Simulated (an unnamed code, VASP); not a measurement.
One calculation of Li2PdF4, two programs

```
CELL_PARAMETERS angstrom
-1.93050 1.93050 4.89898
1.93050 -1.93050 4.89898
1.93050 1.93050 -4.89898
ATOMIC_POSITIONS crystal
Li 0.64375 0.64375 0.00000
Li 0.35625 0.35625 0.00000
Pd 0.00000 0.00000 0.00000
F 0.00000 0.50000 0.50000
F 0.50000 0.00000 0.50000
F 0.25000 0.75000 0.50000
F 0.75000 0.25000 0.50000
```

Alike in both runs: task single point; functional PBE; k mesh 6 × 6 × 6; occupations gaussian, width 0.1 eV; no spin polarisation.

```csv
,VASP,unnamed code
version,VASP 6.6.1,unnamed code
potentials or method,"VASP PAW PBE potentials, release 64 (Li_sv, Pd, F)","scalar-relativistic, plane waves, PAW"
plane-wave cutoff (eV),520,420
valence electrons in the cell,44,52
```

|  | VASP | unnamed code | unnamed code less VASP |
| --- | --- | --- | --- |
| gap on the k mesh at the Fermi level (eV) | none | none | - |
| rms of the force components (eV/Å) | 0.592 | 0.593 | +0.0010 |

Atom by atom the forces differ by 0.001 eV/Å (rms over components). A gap of «none» marks a metal or a gap that the smearing closes. VASP's potentials hold 44 valence electrons a cell and the unnamed code's 52, so a difference there can come from the potentials and not from the codes.

Noted on VASP's run: the cutoff is under 1.25 times that of the potentials, so the pressure is a little rough.

How long it took:

- unnamed code: 4.4 s of wall time on 1 thread of an Arm Neoverse V1, started by `dft run input.yaml --threads 1 --pin off --max-ram 2560MiB --backend cpu --events-out ev --progress --plain --runs-dir out`.

Each time is that of a single run on a shared host, so it is rough. A time includes anything else that the run computed. The unnamed code was a development build.
